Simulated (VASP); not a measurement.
# InAs (F-43m) in VASP: vibrations by perturbation theory with RPBE

Aim: the vibrations by perturbation theory of InAs with RPBE.

Everything below comes from runs of VASP 6.6.1. Logs are shortened: lines on timing, memory, paths and dates and some standing lists are left out, and cuts for length are marked.

### Step 1. The cell of the first run

Symmetry: F-43m, No. 216, cubic system. The conventional cell has a = 6.257 Å, b = 6.257 Å, c = 6.257 Å, α = 90.00°, β = 90.00°, γ = 90.00°. Within 3.6 Å of In (site symmetry -43m) lie 4 As at 2.71 Å. Within 3.6 Å of As (site symmetry -43m) lie 4 In at 2.71 Å.

### Step 2. Vibrations by perturbation theory, RPBE

The input, INCAR:

```
SYSTEM = InAs
PREC = Accurate
ENCUT = 500
EDIFF = 1E-8
ISMEAR = -1
SIGMA = 0.15
LREAL = .False.
LASPH = .True.
NELM = 120
ALGO = Normal
ISIF = 2
LWAVE = .False.
LCHARG = .True.
GGA = RP
NBANDS = 16
IBRION = 8
NSW = 1
GGA_COMPAT = .False.
```

The input, KPOINTS:

```
Automatic mesh
0
Gamma
  10 10 10
  0 0 0
```

The input, POSCAR:

```
InAs
1.0
    0.0000000000      3.1283504897      3.1283504897
    3.1283504897      0.0000000000      3.1283504897
    3.1283504897      3.1283504897      0.0000000000
In As
1 1
Direct
    0.2500000000      0.2500000000      0.2500000000
    0.0000000000      0.0000000000      0.0000000000
```

Potentials or basis: VASP PAW PBE potentials, release 64 (In_d, As).

Command:

```sh
$ cat potpaw_PBE.64/In_d/POTCAR potpaw_PBE.64/As/POTCAR > POTCAR
$ mpirun -np 1 vasp_std > vasp.out
```

OUTCAR:

```text
SYSTEM = InAs
   PREC = Accurate
   ENCUT = 500
   EDIFF = 1E-8
   ISMEAR = -1
   LREAL = .False.
   LASPH = .True.
   NELM = 120
   ISIF = 2
   GGA = RP
   IBRION = 8
   NSW = 1

 ion  position               nearest neighbor table
   1  0.250  0.250  0.250-   2 2.71   2 2.71   2 2.71   2 2.71
   2  0.000  0.000  0.000-   1 2.71   1 2.71   1 2.71   1 2.71

  LATTYP: Found a face centered cubic cell.
 ALAT       =     6.2567009794

  Lattice vectors:

 A1 = (   0.0000000000,   3.1283504897,   3.1283504897)
 A2 = (   3.1283504897,   0.0000000000,   3.1283504897)
 A3 = (   3.1283504897,   3.1283504897,   0.0000000000)

Analysis of symmetry for initial positions (statically):
=====================================================================
 Subroutine PRICEL returns:
 Original cell was already a primitive cell.

 Routine SETGRP: Setting up the symmetry group for a
 face centered cubic supercell.

 Subroutine GETGRP returns: Found 24 space group operations
 (whereof 24 operations were pure point group operations)
 out of a pool of 48 trial point group operations.

The static configuration has the point symmetry T_d .

Analysis of symmetry for dynamics (positions and initial velocities):
=====================================================================
 Subroutine PRICEL returns:
 Original cell was already a primitive cell.

 Routine SETGRP: Setting up the symmetry group for a
 face centered cubic supercell.

 Subroutine GETGRP returns: Found 24 space group operations
 (whereof 24 operations were pure point group operations)
 out of a pool of 48 trial point group operations.

The dynamic configuration has the point symmetry T_d .

 Subroutine INISYM returns: Found 24 space group operations
 (whereof 24 operations are pure point group operations),
 and found     1 'primitive' translations

----------------------------------------------------------------------------------------

                                     Primitive cell

  volume of cell :      61.2317

  direct lattice vectors                    reciprocal lattice vectors
     0.000000000  3.128350490  3.128350490    -0.159828639  0.159828639  0.159828639
     3.128350490  0.000000000  3.128350490     0.159828639 -0.159828639  0.159828639
     3.128350490  3.128350490  0.000000000     0.159828639  0.159828639 -0.159828639

  length of vectors
     4.424155690  4.424155690  4.424155690     0.276831323  0.276831323  0.276831323

  position of ions in fractional coordinates (direct lattice)
     0.250000000  0.250000000  0.250000000
     0.000000000  0.000000000  0.000000000

  ion indices of the primitive-cell ions
   primitive index   ion index
                 1           1
                 2           2

----------------------------------------------------------------------------------------

 KPOINTS: Automatic mesh

Automatic generation of k-mesh.
 Grid dimensions read from file:
 generate k-points for:   10   10   10

 Generating k-lattice:

  Cartesian coordinates                     Fractional coordinates (reciprocal lattice)
    -0.015982864  0.015982864  0.015982864     0.100000000  0.000000000  0.000000000
     0.015982864 -0.015982864  0.015982864     0.000000000  0.100000000  0.000000000
     0.015982864  0.015982864 -0.015982864     0.000000000  0.000000000  0.100000000

  Length of vectors
     0.027683132  0.027683132  0.027683132

  Shift w.r.t. Gamma in fractional coordinates (k-lattice)
     0.000000000  0.000000000  0.000000000

 Subroutine IBZKPT returns following result:
 ===========================================

 Found     47 irreducible k-points:

 Following reciprocal coordinates:
            Coordinates               Weight
  0.000000  0.000000  0.000000      1.000000
  0.100000  0.000000  0.000000      8.000000
  0.200000  0.000000  0.000000      8.000000
  0.300000  0.000000  0.000000      8.000000
  0.400000  0.000000  0.000000      8.000000
  0.500000  0.000000  0.000000      4.000000
[... 16 lines left out ...]
  0.300000  0.300000  0.000000      6.000000
  0.400000  0.300000  0.000000     24.000000
 [... further k-points ...]
   k-points           NKPTS =     47   k-points in BZ     NKDIM =     47   number of bands    NBANDS=     16
   number of dos      NEDOS =    301   number of ions     NIONS =      2
   total plane-waves  NPLWV =  32768
   dimension x,y,z NGX =    32 NGY =   32 NGZ =   32
   dimension x,y,z NGXF=    64 NGYF=   64 NGZF=   64
   ions per type =               1   1
   NGX,Y,Z   is equivalent  to a cutoff of  12.02, 12.02, 12.02 a.u.
   NGXF,Y,Z  is equivalent  to a cutoff of  24.05, 24.05, 24.05 a.u.
 SYSTEM =  InAs
   PREC   = accura    normal or accurate (medium, high low for compatibility)
   ISTART =      0    job   : 0-new  1-cont  2-samecut
   ICHARG =      2    charge: 1-file 2-atom 10-const
   ISPIN  =      1    spin polarized calculation?
   LNONCOLLINEAR =      F non collinear calculations
   LSORBIT =      F    spin-orbit coupling
   LASPH  =      T    aspherical Exc in radial PAW
   ENCUT  =  500.0 eV  36.75 Ry    6.06 a.u.   8.07  8.07  8.07*2*pi/ulx,y,z
   NELM   =    120;   NELMIN=  2; NELMDL= -5     # of ELM steps
   EDIFF  = 0.1E-07   stopping-criterion for ELM
   LREAL  =      F    real-space projection
   EDIFFG = 0.1E-06   stopping-criterion for IOM
   NSW    =      1    number of steps for IOM
   IBRION =      8    ionic relax: 0-MD 1-quasi-New 2-CG
   NFREE  =      0    steps in history (QN), initial steepest desc. (CG)
   ISIF   =      2    stress and relaxation
   ISYM   =      2    0-nonsym 1-usesym 2-fastsym
   POTIM  = 0.5000    time-step for ionic-motion
   TEBEG  =    0.0;   TEEND  =   0.0 temperature during run
   PSTRESS=    0.0 pullay stress
   NELECT =      18.0000    total number of electrons
   NUPDOWN=      -1.0000    fix difference up-down
   EMIN   =  10.00;   EMAX   =-10.00  energy-range for DOS
   EFERMI =   0.00;   METHOD = LEGACY
   ISMEAR =    -1;   SIGMA  =   0.15  broadening in eV -4-tet -1-fermi 0-gaus
   EFERMI_NEDOS =   21; number of points for ismear=-14 and -15
   IALGO  =     38    algorithm
   IMIX   =      4    mixing-type and parameters
     AMIX     =   0.40;   BMIX     =  1.00
     AMIX_MAG =   1.60;   BMIX_MAG =  1.00
  volume/ion in A,a.u.               =      30.62       206.61
  Fermi-wavevector in a.u.,A,eV,Ry     =   1.088530  2.057023 16.121500  1.184897
  Thomas-Fermi vector in A             =   2.224713
   LORBIT       =      0    0 simple, 1 ext, 2 COOP (PROOUT), +10 PAW based schemes
   GGA     = RP    functional components
   LHFCALC =     F    Hartree Fock is set to
   AEXX    =    0.0000 exact exchange contribution
   IVDW    =     0    specifies the selected vdW correction
   LEPSILON=     F    determine dielectric tensor
   LRPA    =     F    only Hartree local field effects (RPA)
 non-spin polarized calculation
  energy-cutoff  :      500.00
  volume of cell :       61.23
 maximum number of plane-waves:      1588
   NGX = 17   NGY = 17   NGZ = 17

--------------------------------------- Ionic step        1  -------------------------------------------

 number of electron      18.0000009 magnetization

 Free energy of the ion-electron system (eV)
  ---------------------------------------------------
  ext. energy  EPLUGINS =         0.00000000
  ---------------------------------------------------
  free energy    TOTEN  =        -7.05657841 eV

  energy without entropy =       -7.05151396  energy(sigma->0) =       -7.05404619

 E-fermi :   3.9988     XC(G=0):  -8.4626

 val. band max:        3.6459670407   @ k =   0.0000   0.0000   0.0000
 cond. band min:       4.3598209541   @ k =   0.1000   0.0000   0.0000
 fundamental gap:      0.7138539134
 Fermi energy:         3.9988167392

 k-point     1 :       0.0000    0.0000    0.0000
  band No.  band energies     occupation
      1     -10.5997      2.00000
      2     -10.5997      2.00000
      3     -10.5997      2.00000
      4     -10.5129      2.00000
      5     -10.5129      2.00000
      6      -7.5617      2.00000
[... 433 lines left out ...]
      3     -10.5573      2.00000
      4     -10.5293      2.00000
      5     -10.5009      2.00000
      6      -6.3790      2.00000
[... 8 lines left out ...]
     15      14.4029      0.00000
     16      15.2098      0.00000

 [... further k-points ...]

------------------------ aborting loop because EDIFF is reached ----------------------------------------

  FORCE on cell =-STRESS in cart. coord.  units (eV):
  Direction    XX          YY          ZZ          XY          YZ          ZX
  --------------------------------------------------------------------------------------
  -------------------------------------------------------------------------------------
  Total        0.0092976      0.0092976      0.0092976      0.0000000      0.0000000     -0.0000000
  in kB        0.2432799      0.2432799      0.2432799      0.0000000      0.0000000     -0.0000000
  external PRESSURE =       0.2432799 kB  Pullay stress =       0.0000000 kB

 VOLUME and BASIS-vectors are now :
 -----------------------------------------------------------------------------
  energy-cutoff  :      500.00
  volume of cell :       61.23
      direct lattice vectors                 reciprocal lattice vectors
     0.000000000  3.128350490  3.128350490    -0.159828639  0.159828639  0.159828639
     3.128350490  0.000000000  3.128350490     0.159828639 -0.159828639  0.159828639
     3.128350490  3.128350490  0.000000000     0.159828639  0.159828639 -0.159828639

 POSITION                                       TOTAL-FORCE (eV/Angst)
 -----------------------------------------------------------------------------------
      1.56418      1.56418      1.56418        -0.000000     -0.000000     -0.000000
      0.00000      0.00000      0.00000         0.000000      0.000000      0.000000
 -----------------------------------------------------------------------------------
    total drift:                                0.000000      0.000000      0.000000

  FREE ENERGIE OF THE ION-ELECTRON SYSTEM (eV)
  ---------------------------------------------------
  free  energy   TOTEN  =        -7.0565784074 eV

  energy  without entropy=       -7.0515139626  energy(sigma->0) =       -7.05404619

[... ionic steps 2 to 3 ...]

--------------------------------------- Ionic step        4  -------------------------------------------

------------------------ aborting loop because EDIFF is reached ----------------------------------------

[... ionic steps 5 to 6 ...]

--------------------------------------- Ionic step        7  -------------------------------------------

 Free energy of the ion-electron system (eV)
  ---------------------------------------------------
  ---------------------------------------------------
  free energy    TOTEN  =        -0.04515472 eV

  energy without entropy =       -0.04515472

------------------------ aborting loop because EDIFF is reached ----------------------------------------

 INTERNAL STRAIN TENSOR  FOR ION    2  DIRECTION 1   (eV/Angst):
 -----------------------------------------------------------------------------
    -0.00120  0.00000  0.00000
     0.00000  0.00235  5.48146
     0.00000  5.48146  0.00235

 INTERNAL STRAIN TENSOR FOR ION    2 for displacements in x,y,z  (eV/Angst):
          X           Y           Z          XY          YZ          ZX
  --------------------------------------------------------------------------------
  x    -0.00000     0.00000     0.00000     0.00000     5.48146     0.00000
  y    -0.00000     0.00000    -0.00000     0.00000     0.00000     5.48146
  z     0.00000     0.00000    -0.00000     5.48146     0.00000     0.00000

 SECOND DERIVATIVES (NOT SYMMETRIZED)
 ------------------------------------
               1X          1Y          1Z          2X          2Y          2Z
  1X    -6.226571    0.000000    0.000000    6.226571    0.000000    0.000000
  1Y     0.000000   -6.226571    0.000000    0.000000    6.226571    0.000000
  1Z     0.000000    0.000000   -6.226571    0.000000    0.000000    6.226571
  2X     6.174343    0.000000    0.000000   -6.174343    0.000000    0.000000
  2Y     0.000000    6.174343    0.000000    0.000000   -6.174343    0.000000
  2Z     0.000000    0.000000    6.174343    0.000000    0.000000   -6.174343

 Eigenvectors and eigenvalues of the dynamical matrix
 ----------------------------------------------------

   1 f  =    5.778823 THz    36.309415 2PiTHz  192.760782 cm-1    23.899280 meV
             X         Y         Z           dx          dy          dz
      1.564175  1.564175  1.564175     0.000000    0.629982    0.000000
      0.000000  0.000000  0.000000     0.000000   -0.776609    0.000000
[... 21 lines left out ...]
   6 f/i=    0.011908 THz     0.074818 2PiTHz    0.397197 cm-1     0.049246 meV
             X         Y         Z           dx          dy          dz
      1.564175  1.564175  1.564175     0.000000    0.000000    0.776609
      0.000000  0.000000  0.000000     0.000000    0.000000    0.629982

--------------------------------------------------------------------------------------------------------

 ELASTIC MODULI CONTR FROM IONIC RELAXATION (kBar)
 Direction    XX          YY          ZZ          XY          YZ          ZX
 --------------------------------------------------------------------------------
 XX          -0.0000      0.0000      0.0000     -0.0000      0.0000      0.0000
 YY           0.0000     -0.0000      0.0000     -0.0000     -0.0000     -0.0000
 ZZ           0.0000      0.0000     -0.0000      0.0000     -0.0000      0.0000
 XY          -0.0000     -0.0000      0.0000   -124.8643      0.0000      0.0000
 YZ           0.0000     -0.0000     -0.0000      0.0000   -124.8643      0.0000
 ZX           0.0000     -0.0000      0.0000      0.0000      0.0000   -124.8643
 --------------------------------------------------------------------------------
```

Run time: 5.8 min. Hardware: 1 thread of Intel Xeon 8481C, shared host; peak memory 0.47 GiB.

Results:

- Highest phonon frequency at Γ, LO-TO splitting left out: 193 cm⁻¹

Phonon frequencies in cm⁻¹ (negative: imaginary):
```tsv
q point	frequencies
(0.000, 0.000, 0.000)	0 0 0 193 193 193
```

Caveat: the PAW data sets were made with another functional, which shifts forces and pressure a little; spin-orbit coupling is left out, which moves the levels of the heavy elements.
